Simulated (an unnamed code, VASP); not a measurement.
# Two plane-wave programs on Zr

File INCAR:

```
SYSTEM = Zr
PREC     = Accurate       ! precision mode
ENCUT    = 520            ! plane-wave cutoff, eV
EDIFF    = 1E-7           ! SCF threshold, eV
ISMEAR   = 0              ! smearing method
SIGMA    = 0.15           ! smearing width, eV
LREAL    = .FALSE.        ! projectors in reciprocal space
LASPH    = .TRUE.         ! aspherical terms in the spheres
NELM     = 80             ! most SCF steps
ALGO     = Fast           ! electronic algorithm
ISIF     = 2              ! what is computed and relaxed
LWAVE    = .FALSE.        ! write WAVECAR
LCHARG   = .FALSE.        ! write CHGCAR
GGA      = PE             ! functional
NBANDS   = 19             ! bands
```

KPOINTS

```
regular mesh
0
G
  18 18 10
  0 0 0
```

POSCAR

```
Zr
1.0
    3.2319982225      0.0000000000      0.0000000000
   -1.6159991112      2.7989925657      0.0000000000
    0.0000000000      0.0000000000      5.1470000000
Zr
2
Direct
    0.3065379781      0.6130759563      0.2500000000
    0.6666666667      0.3333333333      0.7500000000
```

Input for the unnamed code:

```yaml
crystal:
  lattice:
    - [3.2319982225, 0.0, 0.0]
    - [-1.6159991112, 2.7989925657, 0.0]
    - [0.0, 0.0, 5.147]
  atoms:
    - { symbol: Zr, position: [0.3065379781, 0.6130759563, 0.25] }
    - { symbol: Zr, position: [0.6666666667, 0.3333333333, 0.75] }
basis:
  ecutwfc: 420
kpoints:
  mp_grid: { grid: [18, 18, 10] }
hamiltonian:
  xc: pbe
scf:
  occupations: { method: gaussian, width: 0.15 }
output:
  forces: true
  stress: true
  eigenvalues: true
```

Alike in both runs: task single point; functional PBE; k mesh 18 × 18 × 10; occupations gaussian, width 0.15 eV; no spin polarisation.

|  | VASP | unnamed code |
| --- | --- | --- |
| version | VASP 6.6.1 | unnamed code |
| potentials or method | VASP PAW PBE potentials, release 64 (Zr_sv) | scalar-relativistic, plane waves, PAW |
| plane-wave cutoff (eV) | 520 | 420 |
| valence electrons in the cell | 24 | 24 |

|  | VASP | unnamed code | unnamed code less VASP |
| --- | --- | --- | --- |
| gap on the k mesh at the Fermi level (eV) | none | none | - |
| pressure (GPa) | 0.4 | 0.4 | -0.01 |
| traceless stress, the component that is largest in VASP (GPa) | -1.06 | -1.06 | 0.000 |
| rms of the force components (eV/Å) | 0.075 | 0.074 | -0.0005 |

Atom by atom the forces differ by 0.001 eV/Å (rms over components). A gap of «none» marks a metal or a gap that the smearing closes. With one functional, cell and mesh, what is left measures potentials, basis and numerics.

Time and hardware:

- unnamed code: 18 s of wall time on 1 thread of an Arm Neoverse V1, started by `dft run input.yaml --threads 1 --pin off --max-ram 2560MiB --backend cpu --events-out ev --progress --plain --runs-dir out`.

Each time is that of a single run on a shared host, so it is rough. A time includes anything else that the run computed. The unnamed code was a development build. These times show the scale of the cost.
